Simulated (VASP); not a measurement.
# Al2Fe (P1) in VASP: single point with PBE

Aim: the single point of Al2Fe with PBE.

Everything below comes from runs of VASP 6.6.1. Logs are shortened: lines on timing, memory, paths and dates and some standing lists are left out, and cuts for length are marked.

### Step 1. The cell of the first run

The typed cell holds 15 atoms: a = 7.274 Å, b = 7.274 Å, c = 3.637 Å, α = 90.00°, β = 90.00°, γ = 90.00°.

### Step 2. Single point, PBE, collinear spin, ferromagnetic start

The input, INCAR:

```
SYSTEM = Al2Fe
ALGO = Normal ; EDIFF = 1E-6
ENCUT = 600 ; GGA = PE
GGA_COMPAT = .False. ; ISIF = 2
ISMEAR = -1 ; ISPIN = 2
LASPH = .True. ; LCHARG = .False.
LMAXMIX = 4 ; LORBIT = 11
LREAL = .False. ; LWAVE = .False.
MAGMOM = 4 4 4 4 4 0 0 0 0 0 0 0 0 0 0 ; NBANDS = 52
NELM = 200 ; PREC = Accurate
SIGMA = 0.1
```

The input, KPOINTS:

```
k-points
0
Gamma
  1 1 1
  0 0 0
```

The input, POSCAR:

```
Al2Fe
1.0
    7.2741010000      0.0000000000      0.0000000000
    0.0000000000      7.2741010000      0.0000000000
    0.0000000000      0.0000000000      3.6370500000
Fe Al
5 10
Direct
    0.9979933000      0.2482117000      0.4915093000
    0.2516793000      0.0054896000      0.5009967000
    0.5060099000      0.2496685000      0.5078035000
    0.4999570000      0.5057686000      0.0000830000
    0.7546750000      0.4980273000      0.4980370000
    0.2471870000      0.2508362000      0.0005698000
    0.9936330000      0.4951063000      0.0064268000
    0.9932808000      0.7501573000      0.5110375000
    0.2503816000      0.5029487000      0.5055575000
    0.2497372000      0.7514971000      0.9975339000
    0.5062411000      0.0006678000      0.0113846000
    0.7540997000      0.9999549000      0.5135422000
    0.7553030000      0.2488074000      0.0069005000
    0.4973956000      0.7496153000      0.4877579000
    0.7470938000      0.7493547000      0.9908968000
```

Potentials or basis: VASP PAW PBE potentials, release 64 (Fe, Al).

Run with:

```sh
> cat potpaw_PBE.64/Fe/POTCAR potpaw_PBE.64/Al/POTCAR > POTCAR
> mpirun -np 1 vasp_gam > vasp.out
```

OUTCAR:

```text
SYSTEM = Al2Fe
   EDIFF = 1E-6
   ENCUT = 600
   GGA = PE
   ISIF = 2
   ISMEAR = -1
   ISPIN = 2
   LASPH = .True.
   LORBIT = 11
   LREAL = .False.
   NELM = 200
   PREC = Accurate

 ion  position               nearest neighbor table
   1  0.998  0.248  0.492-  13 2.49   7 2.52  12 2.53   5 2.54   6 2.54   2 2.55  13 2.57   6 2.59
                             7 2.59   9 2.61
   2  0.252  0.005  0.501-   6 2.55   6 2.55   1 2.55   3 2.56  11 2.57  14 2.58  10 2.58  10 2.60
                            11 2.62   8 2.64
   3  0.506  0.250  0.508-   5 2.56  11 2.56  12 2.56   2 2.56  13 2.57  13 2.57  11 2.58   4 2.58
                             6 2.60   9 2.62   4 2.62   6 2.64
   4  0.500  0.506  0.000-  14 2.51  15 2.52  10 2.55   9 2.56  14 2.57   9 2.58   3 2.58   5 2.59
                             5 2.60   6 2.61   3 2.62  13 2.64
   5  0.755  0.498  0.498-   7 2.49   8 2.53   1 2.54   7 2.54  13 2.55   3 2.56  15 2.56  13 2.59
                             4 2.59  15 2.60   4 2.60  14 2.62
   6  0.247  0.251  0.001-   1 2.54   2 2.55   2 2.55   7 2.56   9 2.57   1 2.59   9 2.60   3 2.60
                             4 2.61  11 2.62   3 2.64
   7  0.994  0.495  0.006-  13 2.49   5 2.49   1 2.52   5 2.54   6 2.56  15 2.58   8 2.59   1 2.59
                             9 2.61   9 2.61   8 2.61  10 2.64
   8  0.993  0.750  0.511-  15 2.50  12 2.52   5 2.53  10 2.57   7 2.59   9 2.59  15 2.60   7 2.61
                            10 2.64   2 2.64
   9  0.250  0.503  0.506-  14 2.54  10 2.54   4 2.56   6 2.57   4 2.58  10 2.59   8 2.59   6 2.60
                             7 2.61   1 2.61   7 2.61   3 2.62
  10  0.250  0.751  0.998-  14 2.53   9 2.54   4 2.55   8 2.57   2 2.58   9 2.59  14 2.59   2 2.60
                            11 2.60   7 2.64   8 2.64
  11  0.506  0.001  0.011-  14 2.52  15 2.53  12 2.56   3 2.56  13 2.56  12 2.57   2 2.57   3 2.58
                            10 2.60   6 2.62   2 2.62  14 2.64
  12  0.754  1.000  0.514-   8 2.52  15 2.52   1 2.53  13 2.55  11 2.56   3 2.56  11 2.57  13 2.58
                            14 2.61  15 2.63
  13  0.755  0.249  0.007-   7 2.49   1 2.49   5 2.55  12 2.55  11 2.56   3 2.57   3 2.57   1 2.57
                            12 2.58   5 2.59   4 2.64
  14  0.497  0.750  0.488-   4 2.51  11 2.52  10 2.53   9 2.54  15 2.56   4 2.57  15 2.58   2 2.58
                            10 2.59  12 2.61   5 2.62  11 2.64
  15  0.747  0.749  0.991-   8 2.50  12 2.52   4 2.52  11 2.53   5 2.56  14 2.56   7 2.58  14 2.58
                             5 2.60   8 2.60  12 2.63

  LATTYP: Found a simple tetragonal cell.
 ALAT       =     7.2741010000
 C/A-ratio  =     0.4999999313

  Lattice vectors:

 A1 = (   7.2741010000,   0.0000000000,   0.0000000000)
 A2 = (   0.0000000000,   7.2741010000,   0.0000000000)
 A3 = (   0.0000000000,   0.0000000000,   3.6370500000)

Analysis of symmetry for initial positions (statically):
=====================================================================
 Subroutine PRICEL returns:
 Original cell was already a primitive cell.

 Routine SETGRP: Setting up the symmetry group for a
 simple tetragonal supercell.

 Subroutine GETGRP returns: Found  1 space group operations
 (whereof  1 operations were pure point group operations)
 out of a pool of 16 trial point group operations.

The static configuration has the point symmetry C_1 .

Analysis of symmetry for dynamics (positions and initial velocities):
=====================================================================
 Subroutine PRICEL returns:
 Original cell was already a primitive cell.

 Routine SETGRP: Setting up the symmetry group for a
 simple tetragonal supercell.

 Subroutine GETGRP returns: Found  1 space group operations
 (whereof  1 operations were pure point group operations)
 out of a pool of 16 trial point group operations.

The dynamic configuration has the point symmetry C_1 .

Analysis of structural, dynamic, and magnetic symmetry:
=====================================================================
 Subroutine PRICEL returns:
 Original cell was already a primitive cell.

 Routine SETGRP: Setting up the symmetry group for a
 simple tetragonal supercell.

 Subroutine GETGRP returns: Found  1 space group operations
 (whereof  1 operations were pure point group operations)
 out of a pool of 16 trial point group operations.

The overall configuration has the point symmetry C_1 .

 Subroutine INISYM returns: Found  1 space group operations
 (whereof  1 operations are pure point group operations),
 and found     1 'primitive' translations

[... 110 lines left out ...]
   EFERMI =   0.00;   METHOD = LEGACY
   ISMEAR =    -1;   SIGMA  =   0.10  broadening in eV -4-tet -1-fermi 0-gaus
   EFERMI_NEDOS =   21; number of points for ismear=-14 and -15
   IALGO  =     38    algorithm
   IMIX   =      4    mixing-type and parameters
     AMIX     =   0.40;   BMIX     =  1.00
     AMIX_MAG =   1.60;   BMIX_MAG =  1.00
  volume/ion in A,a.u.               =      12.83        86.58
  Fermi-wavevector in a.u.,A,eV,Ry     =   1.168615  2.208363 18.580953  1.365662
  Thomas-Fermi vector in A             =   2.305099
   LORBIT       =     11    0 simple, 1 ext, 2 COOP (PROOUT), +10 PAW based schemes
   GGA     = PE    functional components
   LHFCALC =     F    Hartree Fock is set to
   AEXX    =    0.0000 exact exchange contribution
   IVDW    =     0    specifies the selected vdW correction
   LEPSILON=     F    determine dielectric tensor
   LRPA    =     F    only Hartree local field effects (RPA)
 spin polarized calculation
  energy-cutoff  :      600.00
  volume of cell :      192.45
 maximum number of plane-waves:      3224
 NGX is ok and might be reduce to    60
   NGX = 29   NGY = 29   NGZ = 15

 number of electron      69.9999999 magnetization      11.0085543

 number of electron      70.0000000 magnetization       5.0486619

 Free energy of the ion-electron system (eV)
  ---------------------------------------------------
  ext. energy  EPLUGINS =         0.00000000
  ---------------------------------------------------
  free energy    TOTEN  =       -70.29086482 eV

  energy without entropy =      -70.00613056  energy(sigma->0) =      -70.14849769

 E-fermi :   9.1331     XC(G=0): -11.5005

 val. band max:        8.8945426444   @ k =   0.0000   0.0000   0.0000
 cond. band min:       9.1442358604   @ k =   0.0000   0.0000   0.0000
 fundamental gap:      0.2496932160
 Fermi energy:         9.1330624656

 spin component 1

 k-point     1 :       0.0000    0.0000    0.0000
  band No.  band energies     occupation
      1      -3.1910      1.00000
      2      -1.4450      1.00000
      3      -0.1980      1.00000
      4      -0.0863      1.00000
      5       1.4787      1.00000
      6       2.1738      1.00000
[... 39 lines left out ...]
     46      11.4120      0.00000
     47      12.0550      0.00000
 Fermi energy:         9.1330624656

 spin component 2

 k-point     1 :       0.0000    0.0000    0.0000
  band No.  band energies     occupation
      1      -3.2768      1.00000
      2      -1.5138      1.00000
      3      -0.3141      1.00000
      4      -0.2019      1.00000
      5       1.4464      1.00000
      6       2.0764      1.00000
[... 39 lines left out ...]
     46      11.7602      0.00000
     47      12.5200      0.00000
 [bands above 47 left out]

------------------------ aborting loop because EDIFF is reached ----------------------------------------

  FORCE on cell =-STRESS in cart. coord.  units (eV):
  Direction    XX          YY          ZZ          XY          YZ          ZX
  --------------------------------------------------------------------------------------
  -------------------------------------------------------------------------------------
  Total       20.9017939     13.9539871      4.4050810     -0.5405824     -0.1788188     -0.1610655
  in kB      174.0148128    116.1718688     36.6738542     -4.5005395     -1.4887300     -1.3409274
  external PRESSURE =     108.9535119 kB  Pullay stress =       0.0000000 kB

 VOLUME and BASIS-vectors are now :
 -----------------------------------------------------------------------------
  energy-cutoff  :      600.00
  volume of cell :      192.45
      direct lattice vectors                 reciprocal lattice vectors
     7.274101000  0.000000000  0.000000000     0.137474033  0.000000000  0.000000000
     0.000000000  7.274101000  0.000000000     0.000000000  0.137474033  0.000000000
     0.000000000  0.000000000  3.637050000     0.000000000  0.000000000  0.274948104

 POSITION                                       TOTAL-FORCE (eV/Angst)
 -----------------------------------------------------------------------------------
      7.25950      1.80552      1.78764         0.943332      1.018341      0.376337
      1.83074      0.03993      1.82215         0.850442     -0.982920      0.058194
      3.68077      1.81611      1.84691         0.010143     -0.431150      0.065772
      3.63674      3.67901      0.00030        -0.810696      0.924957     -0.148535
      5.48958      3.62270      1.81139         0.188113      0.644126      0.189952
      1.79806      1.82461      0.00207         0.195369     -2.082691      0.037479
      7.22779      3.60145      0.02337        -1.278103     -1.030988     -0.171776
      7.22522      5.45672      1.85867         0.480456      0.700959     -0.390243
      1.82130      3.65850      1.83874         1.595439     -1.573734     -0.225514
      1.81661      5.46647      3.62808         0.284179      1.503385      0.205213
      3.68245      0.00486      0.04141        -2.284123      1.461708     -0.367919
      5.48540      7.27377      1.86778         0.630493      1.661006     -0.493254
      5.49415      1.80985      0.02510        -0.142371      1.804579     -0.111175
      3.61811      5.45278      1.77400        -0.215755     -1.593242      0.477537
      5.43444      5.45088      3.60394        -0.446917     -2.024338      0.497932
 -----------------------------------------------------------------------------------
    total drift:                               -0.000323     -0.000677      0.000112

  FREE ENERGIE OF THE ION-ELECTRON SYSTEM (eV)
  ---------------------------------------------------
  free  energy   TOTEN  =       -70.2908648208 eV

  energy  without entropy=      -70.0061305618  energy(sigma->0) =      -70.14849769

 total charge

# of ion       s       p       d       tot
------------------------------------------
    1        0.407   0.410   6.566   7.384
    2        0.396   0.406   6.513   7.315
    3        0.416   0.459   6.485   7.359
    4        0.427   0.473   6.508   7.408
    5        0.416   0.503   6.484   7.403
    6        0.385   0.423   0.000   0.807
    7        0.383   0.484   0.000   0.867
    8        0.373   0.461   0.000   0.834
    9        0.368   0.490   0.000   0.857
   10        0.351   0.477   0.000   0.828
   11        0.375   0.490   0.000   0.865
   12        0.374   0.500   0.000   0.873
   13        0.383   0.446   0.000   0.830
   14        0.363   0.479   0.000   0.841
   15        0.350   0.516   0.000   0.866
--------------------------------------------------
tot          5.766   7.016  32.556  45.338

 magnetization (x)

# of ion       s       p       d       tot
------------------------------------------
    1        0.011  -0.023   0.917   0.905
    2       -0.002  -0.003   0.845   0.841
    3        0.014  -0.019   1.633   1.627
    4        0.003  -0.012   1.220   1.212
    5       -0.000   0.000   1.386   1.387
    6       -0.008  -0.032   0.000  -0.040
    7       -0.004  -0.027   0.000  -0.031
    8       -0.003  -0.011   0.000  -0.014
    9        0.002  -0.011   0.000  -0.009
   10       -0.004  -0.016   0.000  -0.020
   11       -0.004  -0.035   0.000  -0.039
   12       -0.002  -0.014   0.000  -0.016
   13       -0.008  -0.034   0.000  -0.042
   14        0.000  -0.007   0.000  -0.007
   15       -0.005  -0.016   0.000  -0.022
--------------------------------------------------
tot         -0.009  -0.262   6.002   5.731
```

It took 3 min on 1 thread of Intel Xeon 8259CL, shared host; peak memory 0.39 GiB.

What came out:

- Free energy: -70.2909 eV
- Pressure: 10.9 GPa
- Largest force: 2.737 eV/Å
- Band gap on the k mesh: 0.25 eV
- Net moment: 5.05 μB per cell
- Site moments: Fe +0.91, +0.84, +1.63, +1.21, +1.39; Al -0.04, -0.03, -0.01, -0.02 μB
- Valence electrons inside the program's atomic spheres: Fe 7.38, 7.32, 7.36, 7.41, 7.40; Al 0.81, 0.87, 0.83, 0.86, 0.84

Forces on the atoms (eV/Å):
```
Fe   0.943  1.018  0.376
Fe   0.850 -0.983  0.058
Fe   0.010 -0.431  0.066
Fe  -0.811  0.925 -0.149
Fe   0.188  0.644  0.190
Al   0.195 -2.083  0.037
Al  -1.278 -1.031 -0.172
Al   0.480  0.701 -0.390
Al   1.595 -1.574 -0.226
Al   0.284  1.503  0.205
Al  -2.284  1.462 -0.368
Al   0.630  1.661 -0.493
Al  -0.142  1.805 -0.111
Al  -0.216 -1.593  0.478
Al  -0.447 -2.024  0.498
```

Levels at points of the mesh, in eV from the valence-band top:
Spin up:
| k point | band 33 | band 34 | band 35 | band 36 | band 37 | band 38 | band 39 | band 40 | band 41 | band 42 |
| --- | --- | --- | --- | --- | --- | --- | --- | --- | --- | --- |
| (0.00, 0.00, 0.00) | -0.88 | -0.80 | -0.66 | -0.56 | 0.00 | 0.25 | 0.43 | 0.81 | 1.64 | 1.76 |
Spin down:
```tsv
k point	band 30	band 31	band 32	band 33	band 34	band 35
(0.00, 0.00, 0.00)	-0.32	-0.27	-0.12	0.30	0.44	0.62
```

Caveat: the k points lie up to 1.73 Å⁻¹ apart; forces of over 1 eV/Å act on the atoms, so gaps and moduli don't describe the material at rest. A k mesh can miss the band edges.
